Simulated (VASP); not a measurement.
**AlIn: relaxation of cell and atoms with PBE**

AlIn:

```
Al In
1.0
     4.33026    0.00000    0.00000
    -2.16513    3.75011    0.00000
     0.00000    0.00000    5.56029
Al In
1 1
Direct
  0.00000 0.00000 0.50000
  0.66667 0.33333 0.50000
```

The cell was generated, and may not be a known phase.

```json
{
 "Program": "VASP 6.6.1",
 "Task": "relaxation of cell and atoms",
 "Functional": "PBE",
 "Potentials or basis": "VASP PAW PBE potentials, release 64 (Al, In_d)",
 "Cutoff": "500 eV",
 "k mesh": "6 × 6 × 4",
 "Occupations": "gaussian, width 0.1 eV",
 "Spin": "no spin polarisation",
 "Dipole correction": "no",
 "Further INCAR settings": "ALGO = Normal; EDIFF = 1e-07; IBRION = 2; EDIFFG = -0.04; NSW = 90; ISIF = 3"
}
```

```
Relaxed volume                        : 29.56 Å³/atom
Relaxed cell                          : a = 4.837 Å, b = 4.837 Å, c = 2.917 Å, α = 90.00°, β = 90.00°, γ = 120.00°
Space group after relaxing (to 0.1 Å) : P-6m2 (No. 187)
Energy gained by relaxing             : 766.7 meV/atom
Ionic steps                           : 16
Pressure after relaxing               : -0.1 GPa
Band gap on the k mesh                : zero (bands 8 and 9 overlap by 3.42 eV)
```

Stress tensor (GPa, compression positive):
```
 0.01  0.00  0.00
 0.00  0.01  0.00
 0.00  0.00 -0.20
```

The path:
| step | energy change (eV) | largest force (eV/Å) | pressure (GPa) | volume (Å³) |
| --- | --- | --- | --- | --- |
| 1 | 0.0000 | 0.0000 | 5.43 | 90.29 |
| 2 | -0.3340 | 0.0000 | -1.12 | 111.31 |
| 3 | -0.3548 | 0.0000 | -0.16 | 105.82 |
| 4 | -0.3551 | 0.0000 | -0.28 | 106.42 |
| 5 | -0.3615 | 0.0000 | -0.30 | 105.21 |
| 6 | -0.3838 | 0.0000 | -0.37 | 101.56 |
| 7 | -0.4457 | 0.0000 | -0.67 | 94.22 |
| 8 | -0.7266 | 0.0000 | -1.43 | 79.39 |
| 9 | -0.7074 | 0.0000 | 14.26 | 49.19 |
| 10 | -0.8370 | 0.0000 | -1.66 | 75.22 |
| 11 | -1.3637 | 0.0000 | -1.75 | 62.28 |
| 12 | -1.5042 | 0.0000 | 2.61 | 55.75 |
| 13 | -1.5201 | 0.0000 | 0.41 | 57.93 |
| 14 | -1.5235 | 0.0000 | 1.33 | 56.94 |
| 15 | -1.5050 | 0.0000 | -2.00 | 63.03 |
| 16 | -1.5333 | 0.0000 | -0.06 | 59.12 |

Final structure:
```
Al In
1.0
     4.83739    0.00000    0.00000
    -2.41870    4.18931    0.00000
     0.00000    0.00000    2.91719
Al In
1 1
Direct
  0.00000 0.00000 0.50000
  0.66667 0.33333 0.50000
```

Levels at points of the mesh, in eV from the Fermi level:
```csv
k point,band 6,band 7,band 8,band 9,band 10,band 11
"(0.00, 0.00, 0.00)",-8.61,-1.21,-0.64,-0.64,2.51,2.51
"(0.50, 0.00, 0.00)",-7.21,-5.70,-1.75,0.30,6.70,6.71
"(0.00, 0.00, 0.50)",-4.62,-3.18,2.26,2.28,2.28,4.03
"(0.50, 0.00, 0.50)",-3.20,-1.96,-1.88,-0.51,1.24,4.32
```

It took 3.8 min on 1 thread of Intel Xeon 8481C (shared host), peak memory 0.22 GiB.

Caveat: the volume moved by over 15 % at a fixed basis, so the end points are rough; the relaxation moved the vacuum too, so the length across it says nothing of the material; spin-orbit coupling is left out, which moves the levels of the heavy elements.
